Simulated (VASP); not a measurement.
**Sr2C: single point with PBE**

Sr2C:

```
C Sr
1.0
    -0.22735    3.30080    3.30080
     3.30080   -0.22735    3.30080
     3.30080    3.30080   -0.22735
C Sr
1 2
Cartesian
  0.0000 0.0000 0.0000
  1.5998 1.5998 1.5998
  4.7745 4.7745 4.7745
```

This cell differs from its parent crystal: epitaxial 111 strain +5.0%.

```json
{
  "Program": "VASP 6.6.1",
  "Task": "single point",
  "Functional": "PBE",
  "Potentials or basis": "VASP PAW PBE potentials, release 64 (C, Sr_sv)",
  "Cutoff": "600 eV",
  "k mesh": "6 × 6 × 6",
  "Occupations": "fermi-dirac, width 0.02 eV",
  "Spin": "no spin polarisation"
}
```

* Pressure: -0.7 GPa
* Largest force: 0.018 eV/Å
* Band gap on the k mesh: zero (bands 12 and 13 overlap by 0.20 eV)

Forces on the atoms (eV/Å):
```
C    0.000  0.000  0.000
Sr  -0.010 -0.010 -0.010
Sr   0.010  0.010  0.010
```

Stress tensor (GPa, compression positive):
```
-0.65  0.49  0.49
 0.49 -0.65  0.49
 0.49  0.49 -0.65
```

Levels at points of the mesh, in eV from the Fermi level:
```
           k point  band 8  band 9  band 10  band 11  band 12  band 13  band 14  band 15  band 16  band 17
(0.00, 0.00, 0.00)  -17.08   -8.17    -1.38    -1.38    -1.07    -0.24     1.38     1.38     4.79     4.79
(0.50, 0.00, 0.00)  -17.35   -7.71    -1.75    -0.63    -0.41     2.09     2.36     2.99     3.13     4.07
(0.50, 0.50, 0.00)  -16.94   -7.62    -1.97    -0.08    -0.04     0.03     1.93     2.26     4.37     4.61
(0.50, 0.50, 0.50)  -17.42   -7.65    -1.28    -0.55    -0.55     1.52     2.49     2.49     3.37     4.53
```

Wall time 59 s on 1 thread of Intel Xeon 8481C, on a shared host, peak memory 0.26 GiB.

Caveat: the cell differs from its parent crystal (epitaxial 111 strain +5.0%); the structure was generated, so it needn't be the stable form of Sr2C.
